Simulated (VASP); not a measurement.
# Sn2GeO3 (P4mm) in VASP: single point with PBE

Aim: the single point of Sn2GeO3 with PBE.

Program: VASP 6.6.1. These are calculated values, not measurements. Logs are shortened: lines on timing, memory, paths and dates and some standing lists are left out, and cuts for length are marked.

## (1) The cell of the first run

Symmetry: P4mm, No. 99, tetragonal system. The conventional cell has a = 3.790 Å, b = 3.790 Å, c = 14.732 Å, α = 90.00°, β = 90.00°, γ = 90.00°. Within 3.0 Å of Sn (site symmetry 4mm) lie 4 O at 2.24 Å. Within 3.0 Å of Sn (site symmetry 4mm) lie 4 O at 2.24 Å. Within 3.0 Å of Sn (site symmetry 4mm) lie 4 O at 2.24 Å. Within 3.0 Å of Sn (site symmetry 4mm) lie 4 O at 2.23 Å. Ge (site symmetry 4mm) has 4 O at 2.13 Å within 2.8 Å. Ge (site symmetry 4mm) has 4 O at 2.13 Å within 2.8 Å. O (site symmetry 2mm) has 2 Ge at 2.13 Å and 2 Sn at 2.24 Å and 4 O at 2.68 Å within 2.8 Å. O (site symmetry 2mm) has 2 Ge at 2.13 Å and 2 Sn at 2.24 Å and 4 O at 2.68 Å within 2.8 Å.

## (2) Single point, PBE

INCAR

```
SYSTEM = Sn2GeO3
PREC     = Accurate       ! precision mode
ENCUT    = 1340           ! plane-wave cutoff, eV
EDIFF    = 1E-6           ! SCF threshold, eV
ISMEAR   = 0              ! smearing method
SIGMA    = 0.1            ! smearing width, eV
LREAL    = .FALSE.        ! projectors in reciprocal space
LASPH    = .TRUE.         ! aspherical terms in the spheres
NELM     = 120            ! most SCF steps
ALGO     = Normal         ! electronic algorithm
ISIF     = 2              ! what is computed and relaxed
LWAVE    = .FALSE.        ! write WAVECAR
LCHARG   = .FALSE.        ! write CHGCAR
GGA      = PE             ! functional
NBANDS   = 72             ! bands
GGA_COMPAT= .FALSE.
```

KPOINTS

```
regular mesh
0
G
  4 4 2
  0 0 0
```

POSCAR

```
Sn2GeO3
1.0
    3.7901648000      0.0000000000      0.0000000000
    0.0000000000      3.7901648000      0.0000000000
    0.0000000000      0.0000000000     14.7316261000
Sn Ge O
4 2 6
Direct
    0.0000000000      0.0000000000      0.0789740000
    0.0000000000      0.0000000000      0.4041910000
    0.0000000000      0.0000000000      0.7521350000
    0.5000000000      0.5000000000      0.5909760000
    0.5000000000      0.5000000000      0.2571000000
    0.5000000000      0.5000000000      0.9315280000
    0.0000000000      0.5000000000      0.9979800000
    0.0000000000      0.5000000000      0.3234580000
    0.0000000000      0.5000000000      0.6711100000
    0.5000000000      0.0000000000      0.9979800000
    0.5000000000      0.0000000000      0.3234580000
    0.5000000000      0.0000000000      0.6711100000
```

Potentials or basis: VASP PAW PBE potentials, release 64 (Sn_d, Ge_d, O_h).

Started as:

```console
> cat potpaw_PBE.64/Sn_d/POTCAR potpaw_PBE.64/Ge_d/POTCAR potpaw_PBE.64/O_h/POTCAR > POTCAR
> mpirun -np 1 vasp_std > vasp.out
```

OUTCAR:

```text
SYSTEM = Sn2GeO3
   PREC = Accurate
   ENCUT = 1340
   EDIFF = 1E-6
   ISMEAR = 0
   LREAL = .FALSE.
   LASPH = .TRUE.
   NELM = 120
   ISIF = 2
   GGA = PE

 ion  position               nearest neighbor table
   1  0.000  0.000  0.079-   7 2.24  10 2.24   7 2.24  10 2.24
   2  0.000  0.000  0.404-   8 2.24  11 2.24   8 2.24  11 2.24
   3  0.000  0.000  0.752-   9 2.24  12 2.24   9 2.24  12 2.24   4 3.58   4 3.58   4 3.58   4 3.58

   4  0.500  0.500  0.591-   9 2.23  12 2.23  12 2.23   9 2.23   3 3.58   3 3.58   3 3.58   3 3.58

   5  0.500  0.500  0.257-   8 2.13  11 2.13  11 2.13   8 2.13
   6  0.500  0.500  0.932-   7 2.13  10 2.13  10 2.13   7 2.13
   7  0.000  0.500  0.998-   6 2.13   6 2.13   1 2.24   1 2.24
   8  0.000  0.500  0.323-   5 2.13   5 2.13   2 2.24   2 2.24
   9  0.000  0.500  0.671-   4 2.23   4 2.23   3 2.24   3 2.24
  10  0.500  0.000  0.998-   6 2.13   6 2.13   1 2.24   1 2.24
  11  0.500  0.000  0.323-   5 2.13   5 2.13   2 2.24   2 2.24
  12  0.500  0.000  0.671-   4 2.23   4 2.23   3 2.24   3 2.24

  LATTYP: Found a simple tetragonal cell.
 ALAT       =     3.7901648000
 C/A-ratio  =     3.8868035765

  Lattice vectors:

 A1 = (   3.7901648000,   0.0000000000,   0.0000000000)
 A2 = (   0.0000000000,   3.7901648000,   0.0000000000)
 A3 = (   0.0000000000,   0.0000000000,  14.7316261000)

Analysis of symmetry for initial positions (statically):
=====================================================================
 Subroutine PRICEL returns:
 Original cell was already a primitive cell.

 Routine SETGRP: Setting up the symmetry group for a
 simple tetragonal supercell.

 Subroutine GETGRP returns: Found  8 space group operations
 (whereof  8 operations were pure point group operations)
 out of a pool of 16 trial point group operations.

The static configuration has the point symmetry C_4v.

Analysis of symmetry for dynamics (positions and initial velocities):
=====================================================================
 Subroutine PRICEL returns:
 Original cell was already a primitive cell.

 Routine SETGRP: Setting up the symmetry group for a
 simple tetragonal supercell.

 Subroutine GETGRP returns: Found  8 space group operations
 (whereof  8 operations were pure point group operations)
 out of a pool of 16 trial point group operations.

The dynamic configuration has the point symmetry C_4v.

 Subroutine INISYM returns: Found  8 space group operations
[... 115 lines left out ...]
   NELECT =     120.0000    total number of electrons
   NUPDOWN=      -1.0000    fix difference up-down
   EMIN   =  10.00;   EMAX   =-10.00  energy-range for DOS
   EFERMI =   0.00;   METHOD = LEGACY
   ISMEAR =     0;   SIGMA  =   0.10  broadening in eV -4-tet -1-fermi 0-gaus
   EFERMI_NEDOS =   21; number of points for ismear=-14 and -15
   IALGO  =     38    algorithm
   IMIX   =      4    mixing-type and parameters
     AMIX     =   0.40;   BMIX     =  1.00
     AMIX_MAG =   1.60;   BMIX_MAG =  1.00
  volume/ion in A,a.u.               =      17.64       119.01
  Fermi-wavevector in a.u.,A,eV,Ry     =   1.355022  2.560620 24.981441  1.836084
  Thomas-Fermi vector in A             =   2.482144
   LORBIT       =      0    0 simple, 1 ext, 2 COOP (PROOUT), +10 PAW based schemes
   GGA     = PE    functional components
   LHFCALC =     F    Hartree Fock is set to
   AEXX    =    0.0000 exact exchange contribution
   IVDW    =     0    specifies the selected vdW correction
   LEPSILON=     F    determine dielectric tensor
   LRPA    =     F    only Hartree local field effects (RPA)
 non-spin polarized calculation
 Gauss-broadening in eV      SIGMA  =   0.10
  energy-cutoff  :     1340.00
  volume of cell :      211.62
 maximum number of plane-waves:     23628
 NGX is ok and might be reduce to    48
   NGX = 23   NGY = 23   NGZ = 87

 number of electron     119.9999996 magnetization

 Free energy of the ion-electron system (eV)
  ---------------------------------------------------
  ext. energy  EPLUGINS =         0.00000000
  ---------------------------------------------------
  free energy    TOTEN  =       -68.53085676 eV

  energy without entropy =      -68.53085676  energy(sigma->0) =      -68.53085676

 E-fermi :   6.0574     XC(G=0):  -9.9758

 val. band max:        5.6295105735   @ k =   0.0000   0.0000   0.5000
 cond. band min:       6.5759780746   @ k =   0.5000   0.5000   0.0000
 fundamental gap:      0.9464675011
 Fermi energy:         6.0573911948

 k-point     1 :       0.0000    0.0000    0.0000
  band No.  band energies     occupation
      1     -18.9337      2.00000
      2     -18.8943      2.00000
      3     -18.8699      2.00000
      4     -18.8596      2.00000
      5     -18.8596      2.00000
      6     -18.8462      2.00000
[... 889 lines left out ...]
     71      10.9159      0.00000
     72      11.3430      0.00000

------------------------ aborting loop because EDIFF is reached ----------------------------------------

  FORCE on cell =-STRESS in cart. coord.  units (eV):
  Direction    XX          YY          ZZ          XY          YZ          ZX
  --------------------------------------------------------------------------------------
  -------------------------------------------------------------------------------------
  Total        0.2200770      0.2200770      0.3261685      0.0000000      0.0000000      0.0000000
  in kB        1.6661667      1.6661667      2.4693674      0.0000000      0.0000000      0.0000000
  external PRESSURE =       1.9339003 kB  Pullay stress =       0.0000000 kB

 VOLUME and BASIS-vectors are now :
 -----------------------------------------------------------------------------
  energy-cutoff  :     1340.00
  volume of cell :      211.62
      direct lattice vectors                 reciprocal lattice vectors
     3.790164800  0.000000000  0.000000000     0.263840770  0.000000000  0.000000000
     0.000000000  3.790164800  0.000000000     0.000000000  0.263840770  0.000000000
     0.000000000  0.000000000 14.731626100     0.000000000  0.000000000  0.067881169

 POSITION                                       TOTAL-FORCE (eV/Angst)
 -----------------------------------------------------------------------------------
      0.00000      0.00000      1.16342        -0.000000     -0.000000      0.067246
      0.00000      0.00000      5.95439        -0.000000      0.000000      0.064812
      0.00000      0.00000     11.08017         0.000000     -0.000000      0.070479
      1.89508      1.89508      8.70604         0.000000     -0.000000     -0.064734
      1.89508      1.89508      3.78750        -0.000000     -0.000000     -0.064938
      1.89508      1.89508     13.72292        -0.000000      0.000000     -0.065587
      0.00000      1.89508     14.70187        -0.000000     -0.000000     -0.001905
      0.00000      1.89508      4.76506        -0.000000     -0.000000      0.000679
      0.00000      1.89508      9.88654        -0.000000      0.000000     -0.002413
      1.89508      0.00000     14.70187        -0.000000     -0.000000     -0.001905
      1.89508      0.00000      4.76506        -0.000000     -0.000000      0.000679
      1.89508      0.00000      9.88654        -0.000000     -0.000000     -0.002413
 -----------------------------------------------------------------------------------
    total drift:                                0.000000      0.000000     -0.001799

  FREE ENERGIE OF THE ION-ELECTRON SYSTEM (eV)
  ---------------------------------------------------
  free  energy   TOTEN  =       -68.5308567640 eV

  energy  without entropy=      -68.5308567640  energy(sigma->0) =      -68.53085676
```

Run time: 17 min. Hardware: 1 thread of Intel Xeon Platinum 8488C (Sapphire Rapids), shared host; peak memory 1.2 GiB.

What came out:

```
Free energy            : -68.5309 eV
Pressure               : 0.2 GPa
Largest force          : 0.070 eV/Å
Band gap on the k mesh : 0.95 eV (least direct gap 1.49 eV)
```

Forces in eV/Å, atoms in the order of the input:
```
Sn   0.000  0.000  0.067
Sn   0.000  0.000  0.065
Sn   0.000  0.000  0.070
Sn   0.000  0.000 -0.065
Ge   0.000  0.000 -0.065
Ge   0.000  0.000 -0.066
O    0.000  0.000 -0.002
O    0.000  0.000  0.001
O    0.000  0.000 -0.002
O    0.000  0.000 -0.002
O    0.000  0.000  0.001
O    0.000  0.000 -0.002
```

Levels at points of the mesh, in eV from the valence-band top:
```
           k point  band 56  band 57  band 58  band 59  band 60  band 61  band 62  band 63  band 64  band 65
(0.00, 0.00, 0.00)    -2.44    -2.44    -1.09    -0.75    -0.02     1.47     1.97     2.56     3.88     3.88
(0.50, 0.00, 0.00)    -1.99    -1.43    -1.38    -1.37    -1.26     2.74     2.77     3.07     3.12     3.68
(0.50, 0.50, 0.00)    -1.80    -1.79    -1.78    -1.58    -1.27     0.95     0.95     2.20     2.20     2.38
(0.00, 0.00, 0.50)    -2.44    -2.44    -1.52    -0.49     0.00     1.59     1.89     2.49     3.68     3.68
(0.50, 0.00, 0.50)    -1.81    -1.76    -1.68    -1.22    -1.11     2.70     2.82     3.05     3.11     3.75
(0.50, 0.50, 0.50)    -1.79    -1.78    -1.64    -1.54    -1.42     1.23     1.23     1.43     1.43     3.22
```

Caveat: spin-orbit coupling is left out, which moves the levels of the heavy elements. A k mesh can miss the band edges.
